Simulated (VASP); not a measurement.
A run of VASP 6.6.1:

File POSCAR:

```
Fe
1.0
    0.0000000000      1.8210000000      1.8210000000
    1.8210000000      0.0000000000      1.8210000000
    3.6420000000      3.6420000000      0.0000000000
Fe
2
Direct
    0.0000000000      0.0000000000      0.0000000000
    0.0000000000      0.0000000000      0.5000000000
```

File INCAR.step1:

```
SYSTEM = Fe
PREC = Accurate
ENCUT = 660
ISMEAR = -1
SIGMA = 0.05
LREAL = .FALSE.
LASPH = .TRUE.
NELM = 200
ISPIN = 2
MAGMOM = 4 4
LMAXMIX = 4
NBANDS = 19
GGA = PE
ALGO = Normal
EDIFF = 1E-5
LWAVE = .TRUE.
LCHARG = .FALSE.
GGA_COMPAT = .FALSE.
```

Contents of INCAR.step2:

```
SYSTEM = Fe
PREC = Accurate
ENCUT = 660
EDIFF = 1E-6
ISMEAR = -1
SIGMA = 0.05
LREAL = .FALSE.
LASPH = .TRUE.
NELM = 200
ALGO = Normal
ISIF = 2
LWAVE = .FALSE.
LCHARG = .FALSE.
ISPIN = 2
MAGMOM = 4 4
LORBIT = 11
LMAXMIX = 4
METAGGA = R2SCAN
LMIXTAU = .TRUE.
NBANDS = 19
ISTART = 1
GGA_COMPAT = .FALSE.
```

KPOINTS

```
Automatic mesh
0
G
  14 14 7
  0 0 0
```

Potentials or basis: VASP PAW PBE potentials, release 64 (Fe).

The run is started by

```console
$ cat potpaw_PBE.64/Fe/POTCAR > POTCAR
$ cp INCAR.step1 INCAR
$ mpirun -np 1 vasp_std > vasp.out
$ cp INCAR.step2 INCAR
$ mpirun -np 1 vasp_std > vasp.out
```

Hardware: 1 thread of Oxide Virtual Turin-like Processor, on a shared host.

**Question.** Estimate the wall time of this run.

**Answer.** Wall time 15 min on 1 thread of Oxide Virtual Turin-like Processor, with other jobs on the host, peak memory 0.26 GiB. Counts: k points 144.
